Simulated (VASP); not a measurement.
Wanted: the native input for a VASP 6.6.1 run.

| Quantity | Value |
| --- | --- |
| Task | single point |
| Functional | r2SCAN |
| Potentials or basis | VASP PAW PBE potentials, release 64 (Pt, Se) |
| Cutoff | 520 eV |
| k mesh | 12 × 12 × 1 |
| Occupations | gaussian, width 0.01 eV |
| Spin | no spin polarisation |
| Dipole correction | yes |
| Further INCAR settings | ALGO = Normal; EDIFF = 1e-06; NBANDS = 18 |

The system is PtSe2, a slab with vacuum.

```
CELL_PARAMETERS angstrom
3.70279 0.00000 0.00000
-1.85139 3.20671 0.00000
0.00000 0.00000 30.06206
ATOMIC_POSITIONS crystal
Pt 0.00000 0.00000 0.29938
Se 0.33333 0.66667 0.34324
Se 0.66667 0.33333 0.25553
```

The input as run:

POSCAR

```
PtSe2
1.0
    3.7027871645      0.0000000000      0.0000000000
   -1.8513935822      3.2067077492      0.0000000000
    0.0000000000      0.0000000000     30.0620632936
Pt Se
1 2
Direct
    0.0000000000      0.0000000000      0.2993806484
    0.3333333333      0.6666666667      0.3432359925
    0.6666666667      0.3333333333      0.2555253042
```

INCAR.step1

```
PREC = Accurate
ENCUT = 520
ISMEAR = 0
SIGMA = 0.01
LREAL = False
LASPH = True
NELM = 100
LDIPOL = True
IDIPOL = 3
DIPOL = 0.5 0.5 0.299
NBANDS = 18
GGA = PE
ALGO = Normal
EDIFF = 1E-4
LWAVE = True
LCHARG = False
```

INCAR.step2

```
PREC = Accurate
ENCUT = 520
EDIFF = 1E-6
ISMEAR = 0
SIGMA = 0.01
LREAL = False
LASPH = True
NELM = 100
ALGO = Normal
ISIF = 2
LWAVE = False
LCHARG = False
LDIPOL = True
IDIPOL = 3
DIPOL = 0.5 0.5 0.299
METAGGA = R2SCAN
LMIXTAU = True
NBANDS = 18
ISTART = 1
```

KPOINTS

```
Automatic mesh
0
Gamma
  12 12 1
```

Potentials or basis: VASP PAW PBE potentials, release 64 (Pt, Se).

The run is started by

```sh
$ cat potpaw_PBE.64/Pt/POTCAR potpaw_PBE.64/Se/POTCAR > POTCAR
$ cp INCAR.step1 INCAR
$ mpirun -np 1 vasp_std > vasp.out
$ cp INCAR.step2 INCAR
$ mpirun -np 1 vasp_std > vasp.out
```

It gave:

```json
{
 "Largest force": "0.009 eV/Å",
 "Band gap on the k mesh": "1.60 eV (least direct gap 1.88 eV)"
}
```

Caveat: the PAW data sets were made with another functional, which shifts forces and pressure a little; spin-orbit coupling is left out, which moves the levels of the heavy elements.

It took 7.7 min on 1 thread of AMD EPYC 9R45 96-Core Processor (Zen 5) (shared host), peak memory 0.5 GiB.
